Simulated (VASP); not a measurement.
# Be16H (a cell with a defect) in VASP: relaxation of the atoms with PBE+D3(BJ)

Aim: the relaxation of the atoms of Be16H (a cell with a defect) with PBE+D3(BJ).

Program: VASP 6.6.1. These are calculated values, not measurements. Logs are shortened: lines on timing, memory, paths and dates and some standing lists are left out, and cuts for length are marked.

### 1 The cell of the first run

The cell holds a defect, 17 atoms: a = 4.580 Å, b = 3.966 Å, c = 7.177 Å, α = 90.00°, β = 90.00°, γ = 90.00°.

### 2 Relaxation of the atoms, PBE+D3(BJ)

Input file INCAR:

```
PREC = Accurate
ENCUT = 520
EDIFF = 1E-7
ISMEAR = 0
SIGMA = 0.05
LREAL = F
LASPH = T
NELM = 120
ALGO = Normal
ISIF = 2
LWAVE = F
LCHARG = F
GGA = PE
IVDW = 12
IBRION = 2
NSW = 80
EDIFFG = -0.03
GGA_COMPAT = F
NELMIN = 4
KPAR = 4
```

Input file KPOINTS:

```
Automatic mesh
0
Gamma
  5 6 4
```

Input file POSCAR:

```
Be16H
1.0
   -2.2900000000     -3.9663960000      0.0000000000
    3.4350000000     -1.9831980000      0.0000000000
    0.0000000000      0.0000000000      7.1768600000
Be H
16 1
Direct
    0.7500000000      0.5000000000      0.0000000000
    0.5000000000      0.3333333000      0.2500000000
    0.7500000000      0.5000000000      0.5000000000
    0.5000000000      0.3333333000      0.7500000000
    0.5000000000      0.0000000000      0.0000000000
    0.2500000000      0.8333333000      0.2500000000
    0.5000000000      0.0000000000      0.5000000000
    0.2500000000      0.8333333000      0.7500000000
    0.2500000000      0.5000000000      0.0000000000
    0.0000000000      0.3333333000      0.2500000000
    0.2500000000      0.5000000000      0.5000000000
    0.0000000000      0.3333333000      0.7500000000
    0.0000000000      0.0000000000      0.0000000000
    0.7500000000      0.8333333000      0.2500000000
    0.0000000000      0.0000000000      0.5000000000
    0.7500000000      0.8333333000      0.7500000000
    0.7508246000      0.5004300000      0.3021273000
```

Potentials or basis: VASP PAW PBE potentials, release 64 (Be, H).

Started as:

```
$ cat potpaw_PBE.64/Be/POTCAR potpaw_PBE.64/H/POTCAR > POTCAR
$ mpirun -np 4 vasp_std > vasp.out
```

OUTCAR:

```text
PREC = Accurate
   ENCUT = 520
   EDIFF = 1E-7
   ISMEAR = 0
   LREAL = F
   LASPH = T
   NELM = 120
   ISIF = 2
   GGA = PE
   IVDW = 12
   IBRION = 2
   NSW = 80
   EDIFFG = -0.03
   NELMIN = 4
 IVDW          = 12

 ion  position               nearest neighbor table
   1  0.750  0.500  0.000-  14 2.23  16 2.23   2 2.23   4 2.23  10 2.23  12 2.23   9 2.29  13 2.29
                             5 2.29   9 2.29  13 2.29   5 2.29
   2  0.500  0.333  0.250-  17 1.38   7 2.23   5 2.23   3 2.23   1 2.23  11 2.23   9 2.23  14 2.29
                            10 2.29   6 2.29  10 2.29  14 2.29   6 2.29
   3  0.750  0.500  0.500-  17 1.42  16 2.23  14 2.23   4 2.23   2 2.23  12 2.23  10 2.23  11 2.29
                            15 2.29   7 2.29  11 2.29  15 2.29   7 2.29
   4  0.500  0.333  0.750-   5 2.23   7 2.23   1 2.23   3 2.23   9 2.23  11 2.23  12 2.29  16 2.29
                             8 2.29  12 2.29  16 2.29   8 2.29
   5  0.500  0.000  0.000-   2 2.23   4 2.23   6 2.23   8 2.23  14 2.23  16 2.23   1 2.29  13 2.29
                             9 2.29  13 2.29   9 2.29   1 2.29
   6  0.250  0.833  0.250-   9 2.23  11 2.23   5 2.23   7 2.23  13 2.23  15 2.23  14 2.29   2 2.29
                            10 2.29  14 2.29  10 2.29   2 2.29
   7  0.500  0.000  0.500-   2 2.23   4 2.23   6 2.23   8 2.23  14 2.23  16 2.23  15 2.29   3 2.29
                            11 2.29  15 2.29  11 2.29   3 2.29
   8  0.250  0.833  0.750-   9 2.23  11 2.23   5 2.23   7 2.23  13 2.23  15 2.23   4 2.29  16 2.29
                            12 2.29  16 2.29  12 2.29   4 2.29
   9  0.250  0.500  0.000-   6 2.23   8 2.23  10 2.23  12 2.23   2 2.23   4 2.23   1 2.29   5 2.29
                            13 2.29   1 2.29  13 2.29   5 2.29
  10  0.000  0.333  0.250-  17 1.37  15 2.23  13 2.23  11 2.23   9 2.23   3 2.23   1 2.23   6 2.29
                             2 2.29  14 2.29   2 2.29  14 2.29   6 2.29
  11  0.250  0.500  0.500-   6 2.23   8 2.23  10 2.23  12 2.23   2 2.23   4 2.23   7 2.29   3 2.29
                            15 2.29   3 2.29  15 2.29   7 2.29
  12  0.000  0.333  0.750-  13 2.23  15 2.23   9 2.23  11 2.23   1 2.23   3 2.23   4 2.29   8 2.29
                            16 2.29   4 2.29  16 2.29   8 2.29
  13  0.000  0.000  0.000-  10 2.23  12 2.23  14 2.23  16 2.23   6 2.23   8 2.23   5 2.29   9 2.29
                             1 2.29   5 2.29   9 2.29   1 2.29
  14  0.750  0.833  0.250-  17 1.37   3 2.23   1 2.23  15 2.23  13 2.23   7 2.23   5 2.23  10 2.29
                             6 2.29   2 2.29   6 2.29  10 2.29   2 2.29
  15  0.000  0.000  0.500-  10 2.23  12 2.23  14 2.23  16 2.23   6 2.23   8 2.23  11 2.29   7 2.29
                             3 2.29   7 2.29  11 2.29   3 2.29
  16  0.750  0.833  0.750-   1 2.23   3 2.23  13 2.23  15 2.23   5 2.23   7 2.23   8 2.29  12 2.29
                             4 2.29   8 2.29  12 2.29   4 2.29
  17  0.751  0.500  0.302-  10 1.37  14 1.37   2 1.38   3 1.42

  LATTYP: Found a simple orthorhombic cell.
 ALAT       =     3.9663962620
 B/A-ratio  =     1.1547004875
 C/A-ratio  =     1.8094157835

  Lattice vectors:

 A1 = (  -3.4350000000,   1.9831980000,   0.0000000000)
 A2 = (  -2.2900000000,  -3.9663960000,   0.0000000000)
 A3 = (   0.0000000000,   0.0000000000,   7.1768600000)

Analysis of symmetry for initial positions (statically):
=====================================================================
 Subroutine PRICEL returns:
 Original cell was already a primitive cell.

 Routine SETGRP: Setting up the symmetry group for a
 simple orthorhombic supercell.

 Subroutine GETGRP returns: Found  1 space group operations
 (whereof  1 operations were pure point group operations)
 out of a pool of  8 trial point group operations.

The static configuration has the point symmetry C_1 .

Analysis of symmetry for dynamics (positions and initial velocities):
=====================================================================
 Subroutine PRICEL returns:
 Original cell was already a primitive cell.

 Routine SETGRP: Setting up the symmetry group for a
 simple orthorhombic supercell.

 Subroutine GETGRP returns: Found  1 space group operations
 (whereof  1 operations were pure point group operations)
 out of a pool of  8 trial point group operations.

The dynamic configuration has the point symmetry C_1 .

 Subroutine INISYM returns: Found  1 space group operations
 (whereof  1 operations are pure point group operations),
 and found     1 'primitive' translations

----------------------------------------------------------------------------------------

                                     Primitive cell

  volume of cell :     130.3755

  direct lattice vectors                    reciprocal lattice vectors
    -2.290000000 -3.966396000  0.000000000    -0.109170306 -0.189088533  0.000000000
[... 45 lines left out ...]
----------------------------------------------------------------------------------------

 KPOINTS: Automatic mesh

Automatic generation of k-mesh.
 Grid dimensions read from file:
 generate k-points for:    5    6    4

 Generating k-lattice:

  Cartesian coordinates                     Fractional coordinates (reciprocal lattice)
    -0.021834061 -0.037817707  0.000000000     0.200000000  0.000000000  0.000000000
     0.036390102 -0.021009837  0.000000000    -0.000000000  0.166666667  0.000000000
     0.000000000  0.000000000  0.034834175     0.000000000  0.000000000  0.250000000

  Length of vectors
     0.043668125  0.042019671  0.034834175

  Shift w.r.t. Gamma in fractional coordinates (k-lattice)
     0.000000000  0.000000000  0.000000000

 Subroutine IBZKPT returns following result:
 ===========================================

 Found     62 irreducible k-points:

 Following reciprocal coordinates:
            Coordinates               Weight
  0.000000  0.000000  0.000000      1.000000
  0.200000  0.000000  0.000000      2.000000
  0.400000  0.000000  0.000000      2.000000
  0.000000  0.166667  0.000000      2.000000
  0.200000  0.166667  0.000000      2.000000
 -0.200000  0.166667  0.000000      2.000000
[... 16 lines left out ...]
  0.000000  0.166667 -0.250000      2.000000
  0.200000  0.166667  0.250000      2.000000
 [... further k-points ...]
   k-points           NKPTS =     62   k-points in BZ     NKDIM =     62   number of bands    NBANDS=     25
   number of dos      NEDOS =    301   number of ions     NIONS =     17
   total plane-waves  NPLWV =  58320
   dimension x,y,z NGX =    36 NGY =   30 NGZ =   54
   dimension x,y,z NGXF=    72 NGYF=   60 NGZF=  108
   ions per type =              16   1
   NGX,Y,Z   is equivalent  to a cutoff of  13.07, 12.57, 12.51 a.u.
   NGXF,Y,Z  is equivalent  to a cutoff of  26.13, 25.15, 25.02 a.u.
 SYSTEM =  unknown system
   PREC   = accura    normal or accurate (medium, high low for compatibility)
   ISTART =      0    job   : 0-new  1-cont  2-samecut
   ICHARG =      2    charge: 1-file 2-atom 10-const
   ISPIN  =      1    spin polarized calculation?
   LNONCOLLINEAR =      F non collinear calculations
   LSORBIT =      F    spin-orbit coupling
   LASPH  =      T    aspherical Exc in radial PAW
   ENCUT  =  520.0 eV  38.22 Ry    6.18 a.u.   8.52  7.37 13.34*2*pi/ulx,y,z
   NELM   =    120;   NELMIN=  4; NELMDL= -5     # of ELM steps
   EDIFF  = 0.1E-06   stopping-criterion for ELM
   LREAL  =      F    real-space projection
   EDIFFG = -.3E-01   stopping-criterion for IOM
   NSW    =     80    number of steps for IOM
   IBRION =      2    ionic relax: 0-MD 1-quasi-New 2-CG
   NFREE  =      1    steps in history (QN), initial steepest desc. (CG)
   ISIF   =      2    stress and relaxation
   ISYM   =      2    0-nonsym 1-usesym 2-fastsym
   POTIM  = 0.5000    time-step for ionic-motion
   TEBEG  =    0.0;   TEEND  =   0.0 temperature during run
   PSTRESS=    0.0 pullay stress
   NELECT =      33.0000    total number of electrons
   NUPDOWN=      -1.0000    fix difference up-down
   EMIN   =  10.00;   EMAX   =-10.00  energy-range for DOS
   EFERMI =   0.00;   METHOD = LEGACY
   ISMEAR =     0;   SIGMA  =   0.05  broadening in eV -4-tet -1-fermi 0-gaus
   EFERMI_NEDOS =   21; number of points for ismear=-14 and -15
   IALGO  =     38    algorithm
   IMIX   =      4    mixing-type and parameters
     AMIX     =   0.40;   BMIX     =  1.00
     AMIX_MAG =   1.60;   BMIX_MAG =  1.00
  volume/ion in A,a.u.               =       7.67        51.75
  Fermi-wavevector in a.u.,A,eV,Ry     =   1.035573  1.956950 14.591049  1.072412
  Thomas-Fermi vector in A             =   2.169923
   LORBIT       =      0    0 simple, 1 ext, 2 COOP (PROOUT), +10 PAW based schemes
   GGA     = PE    functional components
   LHFCALC =     F    Hartree Fock is set to
   AEXX    =    0.0000 exact exchange contribution
   IVDW    =    12    specifies the selected vdW correction
   LEPSILON=     F    determine dielectric tensor
   LRPA    =     F    only Hartree local field effects (RPA)
 conjugate gradient relaxation of ions
 non-spin polarized calculation
 Gauss-broadening in eV      SIGMA  =   0.05
  energy-cutoff  :      520.00
  volume of cell :      130.38
 maximum number of plane-waves:      3532
 NGX is ok and might be reduce to    36

--------------------------------------- Ionic step        1  -------------------------------------------

 number of electron      33.0000001 magnetization

 Free energy of the ion-electron system (eV)
  ---------------------------------------------------
  ext. energy  EPLUGINS =         0.00000000
  ---------------------------------------------------
  free energy    TOTEN  =       -61.60363258 eV

  energy without entropy =      -61.60329859  energy(sigma->0) =      -61.60346558

------------------------ aborting loop because EDIFF is reached ----------------------------------------

 Edisp (eV)   -5.70859

 E8    (eV) :    -1.9584
[... 150 lines left out ...]
  FREE ENERGIE OF THE ION-ELECTRON SYSTEM (eV)
  ---------------------------------------------------
  free  energy   TOTEN  =       -67.5881508740 eV

  energy  without entropy=      -67.5879883405  energy(sigma->0) =      -67.58806961

[... ionic steps 4 to 7 ...]

--------------------------------------- Ionic step        8  -------------------------------------------

 number of electron      33.0000001 magnetization

------------------------ aborting loop because EDIFF is reached ----------------------------------------
[... 105 lines left out ...]
--------------------------------------- Ionic step       10  -------------------------------------------

 number of electron      33.0000001 magnetization

 Free energy of the ion-electron system (eV)
  ---------------------------------------------------
  ext. energy  EPLUGINS =         0.00000000
  ---------------------------------------------------
  free energy    TOTEN  =       -61.91314391 eV

  energy without entropy =      -61.91308293  energy(sigma->0) =      -61.91311342

 E-fermi :   7.3530     XC(G=0): -10.5783

 val. band max:        7.2683900608   @ k =   0.4000   0.5000   0.0000
 cond. band min:       7.4366345094   @ k =   0.4000   0.0000   0.0000
 fundamental gap:      0.1682444486
 Fermi energy:         7.3530467495

 k-point     1 :       0.0000    0.0000    0.0000
  band No.  band energies     occupation
      1      -5.1369      2.00000
      2      -2.9627      2.00000
      3      -2.1786      2.00000
      4      -0.3018      2.00000
      5       0.9648      2.00000
      6       1.5451      2.00000
[... 661 lines left out ...]
     24      10.5020      0.00000
     25      10.8098      0.00000

 [... further k-points ...]

------------------------ aborting loop because EDIFF is reached ----------------------------------------

 Edisp (eV)   -5.70923

 E8    (eV) :    -1.9587
[... 40 lines left out ...]
  FREE ENERGIE OF THE ION-ELECTRON SYSTEM (eV)
  ---------------------------------------------------
  free  energy   TOTEN  =       -67.6223736511 eV

  energy  without entropy=      -67.6223126715  energy(sigma->0) =      -67.62234316

 reached required accuracy - stopping structural energy minimisation
```

It took 6 min on 4 MPI ranks of Oxide Virtual Turin-like, shared host; peak memory 0.32 GiB.

Results:

```
Free energy                  : -67.6224 eV
Energy gained by relaxing    : 18.2 meV/atom
Ionic steps                  : 10
Pressure after relaxing      : -6.5 GPa
Largest force after relaxing : 0.021 eV/Å
Band gap on the k mesh       : zero (an odd number of electrons rules out a gap without spin polarisation)
Dispersion energy per atom   : -0.336 eV
```

Forces on the atoms (eV/Å):
```
Be  -0.009  0.006  0.003
Be  -0.002  0.002 -0.001
Be  -0.005  0.004  0.017
Be  -0.008 -0.012  0.008
Be   0.007  0.001  0.002
Be   0.002 -0.001 -0.012
Be   0.000  0.001  0.000
Be  -0.003  0.002 -0.010
Be   0.011 -0.006 -0.006
Be  -0.005  0.000 -0.002
Be   0.008 -0.005  0.011
Be   0.006  0.014  0.009
Be   0.003 -0.007  0.002
Be  -0.005  0.003  0.003
Be  -0.001 -0.001  0.000
Be  -0.003  0.002 -0.001
H    0.005 -0.001 -0.021
```

Stress tensor (GPa, compression positive):
```
-6.12  0.52  0.07
 0.52 -5.53 -0.04
 0.07 -0.04 -7.81
```

The path:
| step | energy change (eV) | largest force (eV/Å) | pressure (GPa) |
| --- | --- | --- | --- |
| 1 | 0.0000 | 1.5719 | -6.05 |
| 2 | -0.2593 | 0.3760 | -6.47 |
| 3 | -0.2759 | 0.3072 | -6.46 |
| 4 | -0.2883 | 0.2531 | -6.48 |
| 5 | -0.2975 | 0.1653 | -6.48 |
| 6 | -0.3023 | 0.1248 | -6.48 |
| 7 | -0.3070 | 0.0980 | -6.47 |
| 8 | -0.3096 | 0.0477 | -6.48 |
| 9 | -0.3096 | 0.0536 | -6.48 |
| 10 | -0.3102 | 0.0212 | -6.49 |

Final structure:
```
Be H
1.0
    -2.29000   -3.96640    0.00000
     3.43500   -1.98320    0.00000
     0.00000    0.00000    7.17686
Be H
16 1
Direct
  0.75005 0.50030 0.99468
  0.47792 0.32018 0.25012
  0.75006 0.50092 0.50314
  0.49824 0.33288 0.75064
  0.49963 0.99908 0.00224
  0.25004 0.82192 0.25254
  0.49772 0.99950 0.50210
  0.25005 0.83243 0.75240
  0.25005 0.50003 0.00126
  0.02212 0.32024 0.25014
  0.25004 0.50054 0.50366
  0.00187 0.33288 0.75063
  0.00048 0.99908 0.00224
  0.75006 0.86755 0.25047
  0.00238 0.99951 0.50209
  0.75006 0.83671 0.75106
  0.75005 0.50335 0.28274
```

The gap in the log of VASP goes by the Fermi energy; the results here count the filled bands.